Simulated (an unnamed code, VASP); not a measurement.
AlRu4: VASP beside the unnamed code

```
Al Ru
1.0
     4.35494    0.00000    0.00000
     0.00000    4.35494    0.00000
     0.00000    0.00000    4.35494
Al Ru
1 4
Direct
  0.00000 0.00000 0.00000
  0.29941 0.70059 0.70059
  0.70059 0.29941 0.70059
  0.70059 0.70059 0.29941
  0.29941 0.29941 0.29941
```

Change from the starting cell: species swapped into the SnI4 type (P-43m, No. 215).

Alike in both runs: task relaxation of cell and atoms; functional PBE; k mesh 10 × 10 × 10; occupations gaussian, width 0.1 eV; no spin polarisation.

```csv
,VASP,unnamed code
version,VASP 6.6.1,unnamed code
potentials or method,"VASP PAW PBE potentials, release 64 (Al, Ru_pv)","scalar-relativistic, plane waves, PAW"
plane-wave cutoff (eV),600,420
valence electrons in the cell,59,67
```

VASP gave:

* gap on the k mesh at the Fermi level, each at its own relaxed structure (eV): none
* relaxed volume (Å³/atom): 16.55
* relaxed length of the cell vector where the two differ most in proportion (Å): 4.358

Q: Estimate the unnamed code's values.

A: gap on the k mesh at the Fermi level, each at its own relaxed structure (eV): none; relaxed volume (Å³/atom): 16.56; relaxed length of the cell vector where the two differ most in proportion (Å): 4.358.

A gap of «none» marks a metal or a gap that the smearing closes. VASP's potentials hold 59 valence electrons a cell and the unnamed code's 67, so a difference there can come from the potentials and not from the codes.

Time and hardware:

|  | VASP | unnamed code |
| --- | --- | --- |
| wall time | not given | 80 s |
| run on | 1 core | 1 thread |
| processor | Intel Xeon Platinum 8375C (Ice Lake) | Arm Neoverse V1 |
| launch command | `mpirun -np 1 vasp_std > vasp.out` | `dft run input.yaml --threads 1 --pin off --max-ram 2048MiB --backend cpu --events-out ev --progress --plain --runs-dir out` |

Each time is that of a single run on a host shared with other jobs, which can slow it. The unnamed code's time covers its whole relaxation, of 4 steps. The unnamed code was a development build.
